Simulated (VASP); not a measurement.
A run of VASP 6.6.1 is set up as follows.

INCAR

```
PREC = Accurate
ENCUT = 520
EDIFF = 1E-6
ISMEAR = 0
SIGMA = 0.1
LREAL = False
LASPH = True
NELM = 60
ALGO = Fast
ISIF = 2
LWAVE = False
LCHARG = True
GGA = PE
LELF = True
LVHAR = True
NBANDS = 30
```

Contents of KPOINTS:

```
Automatic mesh
0
Gamma
  12 12 8
```

POSCAR

```
Al3Co2Ru
1.0
    3.9368936395      0.0000000000      0.0000000000
   -1.9684468197      3.4094499038      0.0000000000
    0.0000000000      0.0000000000      4.8395679063
Al Co Ru
3 2 1
Direct
    0.3333333333      0.6666666667      0.3237869797
    0.6666666667      0.3333333333      0.6762130203
    0.0000000000      0.0000000000      0.0000000000
    0.3333333333      0.6666666667      0.8369153373
    0.6666666667      0.3333333333      0.1630846627
    0.0000000000      0.0000000000      0.5000000000
```

Potentials or basis: VASP PAW PBE potentials, release 64 (Al, Co, Ru_pv).

The run is started by

```console
$ cat potpaw_PBE.64/Al/POTCAR potpaw_PBE.64/Co/POTCAR potpaw_PBE.64/Ru_pv/POTCAR > POTCAR
$ mpirun -np 1 vasp_std > vasp.out
```

Question: Estimate the band gap on the k mesh.

Answer: Zero (an odd number of electrons rules out a gap without spin polarisation).

Question: Estimate the largest force.

Answer: 0.009 eV/Å.

Question: Predict the pressure.

Answer: 31.6 GPa.

Forces in eV/Å, atoms in the order of the input:
```
Al   0.000  0.000 -0.003
Al   0.000  0.000  0.003
Al   0.000  0.000  0.000
Co   0.000  0.000 -0.009
Co   0.000  0.000  0.009
Ru   0.000  0.000  0.000
```

Caveat: the cell stands under pressure; the run has no spin polarisation. Spin polarisation is off, so any magnetic state and its effect on volume and gap are missing.

Timing: the PBE single point behind this (6 atoms in its input) needed 9.4 min of wall time on one MPI rank of AMD EPYC 7R43 (Zen 3). The host was shared with other jobs, which can slow a run.
